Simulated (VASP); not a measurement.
A run of VASP 6.6.1:

File POSCAR:

```
Sr2SnGe2
1.0
    2.0306013375     -7.7564741707      0.0000000000
    2.0306013375      7.7564741707      0.0000000000
    0.0000000000      0.0000000000      4.6901680725
Sr Ge Sn
2 2 1
Direct
    0.3683158200      0.6316841800      0.5000000000
    0.6316841800      0.3683158200      0.5000000000
    0.2015866900      0.7984133100      0.0000000000
    0.7984133100      0.2015866900      0.0000000000
    0.0000000000      0.0000000000      0.0000000000
```

Contents of INCAR.step1:

```
SYSTEM = Sr2SnGe2
ALGO = Normal ; EDIFF = 1E-4
ENCUT = 520 ; GGA = PE
ISMEAR = 0 ; LASPH = .TRUE.
LCHARG = .FALSE. ; LREAL = .FALSE.
LWAVE = .TRUE. ; NBANDS = 39
NELM = 100 ; PREC = Accurate
SIGMA = 0.1
```

File INCAR.step2:

```
SYSTEM = Sr2SnGe2
ALGO = Normal ; EDIFF = 1E-6
ENCUT = 520 ; ISIF = 2
ISMEAR = 0 ; ISTART = 1
LASPH = .TRUE. ; LCHARG = .FALSE.
LMIXTAU = .TRUE. ; LREAL = .FALSE.
LWAVE = .FALSE. ; METAGGA = R2SCAN
NBANDS = 39 ; NELM = 100
PREC = Accurate ; SIGMA = 0.1
```

KPOINTS

```
k-points
0
G
  4 4 4
  0 0 0
```

Potentials or basis: VASP PAW PBE potentials, release 64 (Sr_sv, Ge_d, Sn_d).

Run with:

```console
$ cat potpaw_PBE.64/Sr_sv/POTCAR potpaw_PBE.64/Ge_d/POTCAR potpaw_PBE.64/Sn_d/POTCAR > POTCAR
$ cp INCAR.step1 INCAR
$ mpirun -np 1 vasp_std > vasp.out
$ cp INCAR.step2 INCAR
$ mpirun -np 1 vasp_std > vasp.out
```

Hardware: 1 thread of AMD EPYC 9R45 96-Core Processor (Zen 5), on a shared host.

Question: How long does it take, and how much memory?

Answer: Wall time 7 min on 1 thread of AMD EPYC 9R45 96-Core Processor (Zen 5) (shared host), peak memory 0.41 GiB. Counts: k points 21.
